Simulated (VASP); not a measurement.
# InSb in VASP: single point with PBE+D3(BJ)

Aim: the single point of InSb with PBE+D3(BJ).

Program: VASP 6.6.1. These are calculated values, not measurements. Logs are shortened: lines on timing, memory, paths and dates and some standing lists are left out, and cuts for length are marked.

## Step 1: The cell of the first run

The cell holds a slab with vacuum, 4 atoms: a = 4.645 Å, b = 4.645 Å, c = 19.049 Å, α = 90.00°, β = 90.00°, γ = 120.00°.

## Step 2: Single point, PBE+D3(BJ)

Contents of INCAR:

```
ALGO = Normal
DIPOL = 0.5 0.5 0.392
EDIFF = 1E-6
ENCUT = 400
GGA = PE
GGA_COMPAT = False
IDIPOL = 3
ISIF = 2
ISMEAR = 0
IVDW = 12
LASPH = True
LCHARG = False
LDIPOL = True
LREAL = False
LWAVE = False
NBANDS = 26
NELM = 120
NELMDL = -8
PREC = Accurate
SIGMA = 0.05
```

Contents of KPOINTS:

```
k-points
0
Gamma
  6 6 1
```

Contents of POSCAR:

```
InSb
1.0
    4.6453220799      0.0000000000      0.0000000000
   -2.3226610400      4.0229669299      0.0000000000
    0.0000000000      0.0000000000     19.0491156800
In Sb
2 2
Direct
    0.3333333333      0.6666666667      0.2768925303
    0.6666666667      0.3333333333      0.5485354730
    0.6666666667      0.3333333333      0.2362314385
    0.3333333333      0.6666666667      0.5078743813
```

Potentials or basis: VASP PAW PBE potentials, release 64 (In_d, Sb).

Command:

```sh
cat potpaw_PBE.64/In_d/POTCAR potpaw_PBE.64/Sb/POTCAR > POTCAR
mpirun -np 1 vasp_std > vasp.out
```

OUTCAR:

```text
EDIFF = 1E-6
   ENCUT = 400
   GGA = PE
   ISIF = 2
   ISMEAR = 0
   IVDW = 12
   LASPH = True
   LREAL = False
   NELM = 120
   NELMDL = -8
   PREC = Accurate
 IVDW          = 12

 ion  position               nearest neighbor table
   1  0.333  0.667  0.277-   3 2.79   3 2.79   3 2.79
   2  0.667  0.333  0.549-   4 2.79   4 2.79   4 2.79
   3  0.667  0.333  0.236-   1 2.79   1 2.79   1 2.79
   4  0.333  0.667  0.508-   2 2.79   2 2.79   2 2.79

  LATTYP: Found a hexagonal cell.
 ALAT       =     4.6453220799
 C/A-ratio  =     4.1007093485

  Lattice vectors:

 A1 = (   4.6453220799,   0.0000000000,   0.0000000000)
 A2 = (  -2.3226610400,   4.0229669299,   0.0000000000)
 A3 = (   0.0000000000,   0.0000000000,  19.0491156800)

Analysis of symmetry for initial positions (statically):
=====================================================================
 Subroutine PRICEL returns:
 Original cell was already a primitive cell.

 Routine SETGRP: Setting up the symmetry group for a
 hexagonal supercell.

 Subroutine GETGRP returns: Found  6 space group operations
 (whereof  6 operations were pure point group operations)
 out of a pool of 24 trial point group operations.

The static configuration has the point symmetry C_3v.

Analysis of symmetry for dynamics (positions and initial velocities):
=====================================================================
 Subroutine PRICEL returns:
 Original cell was already a primitive cell.

 Routine SETGRP: Setting up the symmetry group for a
 hexagonal supercell.

 Subroutine GETGRP returns: Found  6 space group operations
 (whereof  6 operations were pure point group operations)
 out of a pool of 24 trial point group operations.

The dynamic configuration has the point symmetry C_3v.

 Subroutine INISYM returns: Found  6 space group operations
 (whereof  6 operations are pure point group operations),
 and found     1 'primitive' translations

----------------------------------------------------------------------------------------

                                     Primitive cell

  volume of cell :     355.9894

  direct lattice vectors                    reciprocal lattice vectors
     4.645322080  0.000000000  0.000000000     0.215270326  0.124286381  0.000000000
    -2.322661040  4.022966930  0.000000000     0.000000000  0.248572762  0.000000000
     0.000000000  0.000000000 19.049115680     0.000000000  0.000000000  0.052495875

  length of vectors
     4.645322080  4.645322080 19.049115680     0.248572762  0.248572762  0.052495875

[... 66 lines left out ...]
   EDIFF  = 0.1E-05   stopping-criterion for ELM
   LREAL  =      F    real-space projection
[... 7 lines left out ...]
   TEBEG  =    0.0;   TEEND  =   0.0 temperature during run
   PSTRESS=    0.0 pullay stress
   NELECT =      36.0000    total number of electrons
   NUPDOWN=      -1.0000    fix difference up-down
   EMIN   =  10.00;   EMAX   =-10.00  energy-range for DOS
   EFERMI =   0.00;   METHOD = LEGACY
   ISMEAR =     0;   SIGMA  =   0.05  broadening in eV -4-tet -1-fermi 0-gaus
   EFERMI_NEDOS =   21; number of points for ismear=-14 and -15
   IALGO  =     38    algorithm
   IMIX   =      4    mixing-type and parameters
     AMIX     =   0.40;   BMIX     =  1.00
     AMIX_MAG =   1.60;   BMIX_MAG =  1.00
  volume/ion in A,a.u.               =      89.00       600.58
  Fermi-wavevector in a.u.,A,eV,Ry     =   0.762717  1.441326  7.915011  0.581737
  Thomas-Fermi vector in A             =   1.862240
   LORBIT       =      0    0 simple, 1 ext, 2 COOP (PROOUT), +10 PAW based schemes
   GGA     = PE    functional components
   LHFCALC =     F    Hartree Fock is set to
   AEXX    =    0.0000 exact exchange contribution
   IVDW    =    12    specifies the selected vdW correction
   LEPSILON=     F    determine dielectric tensor
   LRPA    =     F    only Hartree local field effects (RPA)
 non-spin polarized calculation
 Gauss-broadening in eV      SIGMA  =   0.05
  energy-cutoff  :      400.00
  volume of cell :      355.99
 maximum number of plane-waves:      6493
   NGX = 15   NGY = 15   NGZ = 63

 number of electron      36.0000018 magnetization

 dipolmoment           0.000000      0.000000     -0.149781 electrons x Angstroem

 Free energy of the ion-electron system (eV)
  ---------------------------------------------------
  ext. energy  EPLUGINS =         0.00000000
  ---------------------------------------------------
  free energy    TOTEN  =       -12.41372349 eV

  energy without entropy =      -12.41223598  energy(sigma->0) =      -12.41297973

 E-fermi :  -0.7964     XC(G=0):  -4.2313

 val. band max:       -0.8358253856   @ k =   0.0000   0.0000   0.0000
 cond. band min:      -0.7742899501   @ k =   0.0000   0.0000   0.0000
 fundamental gap:      0.0615354355
 Fermi energy:        -0.7964451953

 k-point     1 :       0.0000    0.0000    0.0000
  band No.  band energies     occupation
      1     -15.7745      2.00000
      2     -15.7100      2.00000
      3     -15.7100      2.00000
      4     -15.6337      2.00000
      5     -15.6337      2.00000
      6     -15.0609      2.00000
[... 192 lines left out ...]
     25       4.4419      0.00000
     26       4.6079      0.00000

------------------------ aborting loop because EDIFF is reached ----------------------------------------

 vacuum level on the upper side and lower side of the slab       (xc-potential included)        -0.719         0.615

 Edisp (eV)   -0.71253

 E8    (eV) :    -0.3498

  FORCE on cell =-STRESS in cart. coord.  units (eV):
  Direction    XX          YY          ZZ          XY          YZ          ZX
  --------------------------------------------------------------------------------------
  -------------------------------------------------------------------------------------
  Total      -0.02671    -0.02671    -0.81189     0.00000     0.00000    -0.00000
  in kB      -0.12020    -0.12020    -3.65403     0.00000     0.00000    -0.00000
  external pressure =       -1.30 kB  Pullay stress =        0.00 kB

 VOLUME and BASIS-vectors are now :
 -----------------------------------------------------------------------------
  energy-cutoff  :      400.00
  volume of cell :      355.99
      direct lattice vectors                 reciprocal lattice vectors
     4.645322080  0.000000000  0.000000000     0.215270326  0.124286381  0.000000000
    -2.322661040  4.022966930  0.000000000     0.000000000  0.248572762  0.000000000
     0.000000000  0.000000000 19.049115680     0.000000000  0.000000000  0.052495875

 POSITION                                       TOTAL-FORCE (eV/Angst)
 -----------------------------------------------------------------------------------
     -0.00000      2.68198      5.27456        -0.000000     -0.000000      0.186193
      2.32266      1.34099     10.44912         0.000000      0.000000     -0.069145
      2.32266      1.34099      4.50000        -0.000000     -0.000000     -0.019670
     -0.00000      2.68198      9.67456         0.000000     -0.000000     -0.097379
 -----------------------------------------------------------------------------------
    total drift:                                0.000000      0.000000     -0.001796

  FREE ENERGIE OF THE ION-ELECTRON SYSTEM (eV)
  ---------------------------------------------------
  free  energy   TOTEN  =       -13.1262566097 eV

  energy  without entropy=      -13.1247691060  energy(sigma->0) =      -13.12551286

 vacuum level on the upper side and lower side of the slab         2.774         4.228
```

stdout:

```text
POSCAR found type information on POSCAR InSb
 POSCAR found :  2 types and       4 ions
 scaLAPACK will be used
 LDA part: xc-table for (Slater+PW92), standard interpolation
 POSCAR, INCAR and KPOINTS ok, starting setup
 FFT: planning ... GRIDC
 FFT: planning ... GRID_SOFT
 FFT: planning ... GRID
 WAVECAR not read
 entering main loop
```

Wall time 80 s (1 thread of Intel Xeon 8481C, shared host); peak memory 0.34 GiB.

Results:

| Item | Value |
| --- | --- |
| Free energy | -13.1263 eV |
| Largest force | 0.186 eV/Å |
| Band gap on the k mesh | 0.06 eV |
| Dispersion energy per atom | -0.178 eV |

Forces in eV/Å, atoms in the order of the input:
```
In   0.000  0.000  0.186
In   0.000  0.000 -0.069
Sb   0.000  0.000 -0.020
Sb   0.000  0.000 -0.097
```

Caveat: semilocal functionals underestimate gaps, and a narrow one can read as zero; spin-orbit coupling is left out, which moves the levels of the heavy elements.
